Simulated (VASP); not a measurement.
# Ir (Fm-3m) in VASP: a series of runs, part 2 of 2

VASP 6.6.1. The steps go on from the part before.

### Step 3. Single point, PBEsol+D4

This run uses another cell than the first one, of 14.05 Å³/atom.

INCAR

```
SYSTEM = Ir
PREC     = Accurate       ! precision mode
ENCUT    = 500            ! plane-wave cutoff, eV
EDIFF    = 1E-6           ! SCF threshold, eV
ISMEAR   = 0              ! smearing method
SIGMA    = 0.1            ! smearing width, eV
LREAL    = .FALSE.        ! projectors in reciprocal space
LASPH    = .TRUE.         ! aspherical terms in the spheres
NELM     = 120            ! most SCF steps
ALGO     = Normal         ! electronic algorithm
ISIF     = 2              ! what is computed and relaxed
LWAVE    = .FALSE.        ! write WAVECAR
LCHARG   = .TRUE.         ! write CHGCAR
GGA      = PS             ! functional
IVDW     = 13             ! dispersion correction
LELF     = .TRUE.         ! ELF
LVHAR    = .TRUE.       
NBANDS   = 10             ! bands
GGA_COMPAT= .FALSE.
```

KPOINTS

```
regular mesh
0
G
  8 8 8
  0 0 0
```

POSCAR

```
Ir
1.0
    0.0000000000      1.9150000000      1.9150000000
    1.9150000000      0.0000000000      1.9150000000
    1.9150000000      1.9150000000      0.0000000000
Ir
1
Direct
    0.0000000000      0.0000000000      0.0000000000
```

Potentials or basis: VASP PAW PBE potentials, release 64 (Ir).

Command:

```console
$ cat potpaw_PBE.64/Ir/POTCAR > POTCAR
$ mpirun -np 1 vasp_std > vasp.out
```

OUTCAR:

```text
SYSTEM = Ir
   PREC = Accurate
   ENCUT = 500
   EDIFF = 1E-6
   ISMEAR = 0
   LREAL = .FALSE.
   LASPH = .TRUE.
   NELM = 120
   ISIF = 2
   GGA = PS
   IVDW = 13

 ion  position               nearest neighbor table
   1  0.000  0.000  0.000-

  LATTYP: Found a face centered cubic cell.
 ALAT       =     3.8300000000

  Lattice vectors:

 A1 = (   0.0000000000,   1.9150000000,   1.9150000000)
 A2 = (   1.9150000000,   0.0000000000,   1.9150000000)
 A3 = (   1.9150000000,   1.9150000000,   0.0000000000)

Analysis of symmetry for initial positions (statically):
=====================================================================
 Subroutine PRICEL returns:
 Original cell was already a primitive cell.

 Routine SETGRP: Setting up the symmetry group for a
 face centered cubic supercell.

 Subroutine GETGRP returns: Found 48 space group operations
 (whereof 48 operations were pure point group operations)
 out of a pool of 48 trial point group operations.

The static configuration has the point symmetry O_h .

Analysis of symmetry for dynamics (positions and initial velocities):
=====================================================================
 Subroutine PRICEL returns:
 Original cell was already a primitive cell.

 Routine SETGRP: Setting up the symmetry group for a
 face centered cubic supercell.

 Subroutine GETGRP returns: Found 48 space group operations
 (whereof 48 operations were pure point group operations)
 out of a pool of 48 trial point group operations.

The dynamic configuration has the point symmetry O_h .

 Subroutine INISYM returns: Found 48 space group operations
 (whereof 48 operations are pure point group operations),
 and found     1 'primitive' translations

----------------------------------------------------------------------------------------

                                     Primitive cell

  volume of cell :      14.0455

  direct lattice vectors                    reciprocal lattice vectors
     0.000000000  1.915000000  1.915000000    -0.261096606  0.261096606  0.261096606
     1.915000000  0.000000000  1.915000000     0.261096606 -0.261096606  0.261096606
     1.915000000  1.915000000  0.000000000     0.261096606  0.261096606 -0.261096606

  length of vectors
[... 110 lines left out ...]
   LRPA    =     F    only Hartree local field effects (RPA)
 non-spin polarized calculation
 Gauss-broadening in eV      SIGMA  =   0.10
  energy-cutoff  :      500.00
  volume of cell :       14.05
 maximum number of plane-waves:       368
   NGX =  9   NGY =  9   NGZ =  9

 number of electron       9.0000000 magnetization

 Free energy of the ion-electron system (eV)
  ---------------------------------------------------
  ext. energy  EPLUGINS =         0.00000000
  ---------------------------------------------------
  free energy    TOTEN  =        -9.74560735 eV

  energy without entropy =       -9.73653888  energy(sigma->0) =       -9.74107312

 E-fermi :  10.4269     XC(G=0): -14.1433

 val. band max:       10.3846472428   @ k =  -0.3750   0.1250   0.0000
 cond. band min:      10.4490591750   @ k =  -0.3750   0.2500   0.0000
 fundamental gap:      0.0644119322
 Fermi energy:        10.4268714421

 k-point     1 :       0.0000    0.0000    0.0000
  band No.  band energies     occupation
      1      -0.8973      2.00000
      2       6.4236      2.00000
      3       6.4236      2.00000
      4       6.4236      2.00000
      5       9.1858      2.00000
      6       9.1858      2.00000
      7      24.6607      0.00000
      8      30.3009      0.00000
      9      30.3009      0.00000
     10      30.3009      0.00000
[... 287 lines left out ...]
 k-point    24 :      -0.3750    0.2500    0.1250
  band No.  band energies     occupation
      1       3.6434      2.00000
      2       5.0658      2.00000
      3       6.6945      2.00000
      4       7.7619      2.00000
      5      10.9629      0.00000
      6      15.5586      0.00000
      7      17.0614      0.00000
      8      26.1481      0.00000
      9      26.3241      0.00000
     10      30.2211      0.00000

 [... further k-points ...]

------------------------ aborting loop because EDIFF is reached ----------------------------------------

  DFT-D4 for vdW energy calculation

  Edisp (eV):   -0.54224

  FORCE on cell =-STRESS in cart. coord.  units (eV):
  Direction    XX          YY          ZZ          XY          YZ          ZX
  --------------------------------------------------------------------------------------
  -------------------------------------------------------------------------------------
  Total      -0.25680    -0.25680    -0.25680     0.00000    -0.00000    -0.00000
  in kB     -29.29383   -29.29383   -29.29383     0.00000    -0.00000    -0.00000
  external pressure =      -29.29 kB  Pullay stress =        0.00 kB

 VOLUME and BASIS-vectors are now :
 -----------------------------------------------------------------------------
  energy-cutoff  :      500.00
  volume of cell :       14.05
      direct lattice vectors                 reciprocal lattice vectors
     0.000000000  1.915000000  1.915000000    -0.261096606  0.261096606  0.261096606
     1.915000000  0.000000000  1.915000000     0.261096606 -0.261096606  0.261096606
     1.915000000  1.915000000  0.000000000     0.261096606  0.261096606 -0.261096606

 POSITION                                       TOTAL-FORCE (eV/Angst)
 -----------------------------------------------------------------------------------
      0.00000      0.00000      0.00000         0.000000      0.000000     -0.000000
 -----------------------------------------------------------------------------------
    total drift:                                0.000000      0.000000      0.000000

  FREE ENERGIE OF THE ION-ELECTRON SYSTEM (eV)
  ---------------------------------------------------
  free  energy   TOTEN  =       -10.2878479456 eV

  energy  without entropy=      -10.2787794758  energy(sigma->0) =      -10.28331371
```

OSZICAR:

```text
N       E                     dE             d eps       ncg     rms          rms(c)
DAV:   1     0.439471476400E+02    0.43947E+02   -0.43609E+03   588   0.800E+02
DAV:   2    -0.963084041646E+01   -0.53578E+02   -0.50612E+02   608   0.190E+02
DAV:   3    -0.103690306510E+02   -0.73819E+00   -0.73456E+00   706   0.265E+01
DAV:   4    -0.103754693535E+02   -0.64387E-02   -0.64379E-02   660   0.230E+00
DAV:   5    -0.103755950941E+02   -0.12574E-03   -0.12574E-03   660   0.299E-01    0.163E+01
DAV:   6    -0.984756458133E+01    0.52803E+00   -0.91054E-01   646   0.116E+01    0.653E+00
DAV:   7    -0.975268728447E+01    0.94877E-01   -0.27595E-01   688   0.581E+00    0.154E+00
DAV:   8    -0.974936375730E+01    0.33235E-02   -0.21786E-03   624   0.482E-01    0.109E+00
DAV:   9    -0.974560617737E+01    0.37576E-02   -0.22084E-03   648   0.680E-01    0.241E-02
DAV:  10    -0.974560557474E+01    0.60262E-06   -0.10744E-05   816   0.330E-02    0.131E-02
DAV:  11    -0.974560736350E+01   -0.17888E-05   -0.79680E-07   472   0.560E-03    0.463E-04
DAV:  12    -0.974560735338E+01    0.10120E-07   -0.21883E-08   322   0.163E-03
   1 F= -.10287848E+02 E0= -.10283314E+02  d E =-.906847E-02
```

It took 5 s on 1 thread of Intel Xeon (Emerald Rapids), shared host; peak memory 0.13 GiB.

What came out:

| Property | Result |
| --- | --- |
| Free energy | -10.2878 eV |
| Pressure | -2.9 GPa |
| Band gap on the k mesh | zero (an odd number of electrons rules out a gap without spin polarisation) |
| Dispersion energy per atom | -0.542 eV |

Caveat: the PAW data sets were made with another functional, which shifts forces and pressure a little; spin-orbit coupling is left out, which moves the levels of the heavy elements.

The gap in the log of VASP goes by the Fermi energy; the results here count the filled bands.